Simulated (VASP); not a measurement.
Set up this calculation in VASP 6.6.1, as the native input.

| Property | Result |
| --- | --- |
| Task | single point |
| Functional | PBE |
| Potentials or basis | VASP PAW PBE potentials, release 64 (O, Te, Cd) |
| Cutoff | 600 eV |
| k mesh | 6 × 6 × 6 |
| Occupations | fermi-dirac, width 0.02 eV |
| Spin | no spin polarisation |
| Dipole correction | no |
| Further INCAR settings | ALGO = Normal; EDIFF = 1e-06; NBANDS = 26 |

The structure of Cd2TeO lies in POSCAR:

```
Cd2TeO
1.0
    2.0067969961      1.1586247858      6.9865969991
   -2.0067969961      1.1586247858      6.9865969991
    0.0000000000     -2.3172495719      6.9865969991
O Te Cd
1 1 2
Direct
   -0.0011213644     -0.0011213644     -0.0011213644
    0.5065428938      0.5065428938      0.5065428938
    0.6429830460      0.6429830460      0.6429830460
    0.1015954245      0.1015954245      0.1015954245
```

These files were run (other wordings do the same):

INCAR

```
PREC     = Accurate       # precision mode
ENCUT    = 600            # plane-wave cutoff, eV
EDIFF    = 1E-6           # SCF threshold, eV
ISMEAR   = -1             # smearing method
SIGMA    = 0.02           # smearing width, eV
LREAL    = False          # projectors in reciprocal space
LASPH    = True           # aspherical terms in the spheres
NELM     = 120            # most SCF steps
ALGO     = Normal         # electronic algorithm
ISIF     = 2              # what is computed and relaxed
LWAVE    = False          # write WAVECAR
LCHARG   = False          # write CHGCAR
GGA      = PE             # functional
NBANDS   = 26             # bands
GGA_COMPAT= False
```

KPOINTS

```
regular mesh
0
Gamma
  6 6 6
```

Potentials or basis: VASP PAW PBE potentials, release 64 (O, Te, Cd).

The run is started by

```bash
$ cat potpaw_PBE.64/O/POTCAR potpaw_PBE.64/Te/POTCAR potpaw_PBE.64/Cd/POTCAR > POTCAR
$ mpirun -np 1 vasp_std > vasp.out
```

It gave:

- Pressure: 2.2 GPa
- Largest force: 0.187 eV/Å
- Band gap on the k mesh: zero (bands 18 and 19 overlap by 0.38 eV)

Caveat: semilocal functionals underestimate gaps, so a narrow gap can read as zero; spin-orbit coupling is left out, which moves the levels of the heavy elements.

It took 2 min on 1 thread of Intel(R) Xeon(R) 6975P-C (Granite Rapids), with other jobs on the host, peak memory 0.5 GiB.
